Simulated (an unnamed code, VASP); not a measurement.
## ScAs3 in VASP and in the unnamed code

INCAR

```
SYSTEM = ScAs3
ALGO = Normal
EDIFF = 1E-7
EDIFFG = -0.01
ENCUT = 500
GGA = PE
GGA_COMPAT = .False.
IBRION = 2
ISIF = 3
ISMEAR = 1
LASPH = .True.
LCHARG = .False.
LREAL = .False.
LWAVE = .False.
NELM = 120
NELMIN = 4
NSW = 60
PREC = Accurate
SIGMA = 0.001
```

KPOINTS

```
k-points
0
Gamma
  4 4 4
  0 0 0
```

File POSCAR:

```
ScAs3
1.0
    4.3003140000      0.0000000000      0.0000000000
    0.0000000000      4.3003140000      0.0000000000
    0.0000000000      0.0000000000      4.3003140000
Sc As
1 3
Direct
    0.0000000000      0.0000000000      0.0000000000
    0.0000000000      0.5000000000      0.5000000000
    0.5000000000      0.0000000000      0.5000000000
    0.5000000000      0.5000000000      0.0000000000
```

Input for the unnamed code:

```yaml
crystal:
  lattice:
    - [4.300314, 0.0, 0.0]
    - [0.0, 4.300314, 0.0]
    - [0.0, 0.0, 4.300314]
  atoms:
    - { symbol: Sc, position: [0.0, 0.0, 0.0] }
    - { symbol: As, position: [0.0, 0.5, 0.5] }
    - { symbol: As, position: [0.5, 0.0, 0.5] }
    - { symbol: As, position: [0.5, 0.5, 0.0] }
  symmetry: { tolerance: 0.0003 }
kpoints:
  mp_grid: { grid: [4, 4, 4], shift: [0, 0, 0] }
magnetization:
  spin_polarized: false
scf:
  occupations: { method: methfessel_paxton, width: 0.001 }
hamiltonian:
  pseudopotentials: { kind: paw }
  xc: pbe
basis:
  ecutwfc: 420
  ecutrho_ratio: 9
output:
  forces: true
  stress: true
  eigenvalues: true
relax:
  max_steps: 40
  cell: {}
accuracy: medium
```

Alike in both runs: task relaxation of cell and atoms; functional PBE; k mesh 4 × 4 × 4; occupations methfessel-paxton of order 1, width 0.001 eV; no spin polarisation.

```csv
,VASP,unnamed code
version,VASP 6.6.1,unnamed code
potentials or method,"VASP PAW PBE potentials, release 64 (Sc_sv, As), cutoff 500 eV",PAW plane waves
valence electrons in the cell,26,56
```

The unnamed code gave:

- gap on the k mesh at the Fermi level, each at its own relaxed structure (eV): none
- relaxed volume (Å³/atom): 19.12
- relaxed length of the cell vector where the two differ most (Å): 4.245

Estimate VASP's values.

gap on the k mesh at the Fermi level, each at its own relaxed structure (eV): none; relaxed volume (Å³/atom): 19.17; relaxed length of the cell vector where the two differ most (Å): 4.248.

A gap of «none» marks a metal or a gap that the smearing closes. VASP's potentials hold 26 valence electrons a cell and the unnamed code's 56, so a difference there can come from the potentials and not from the codes.

The k mesh is coarse, so the values compare programs but aren't converged.
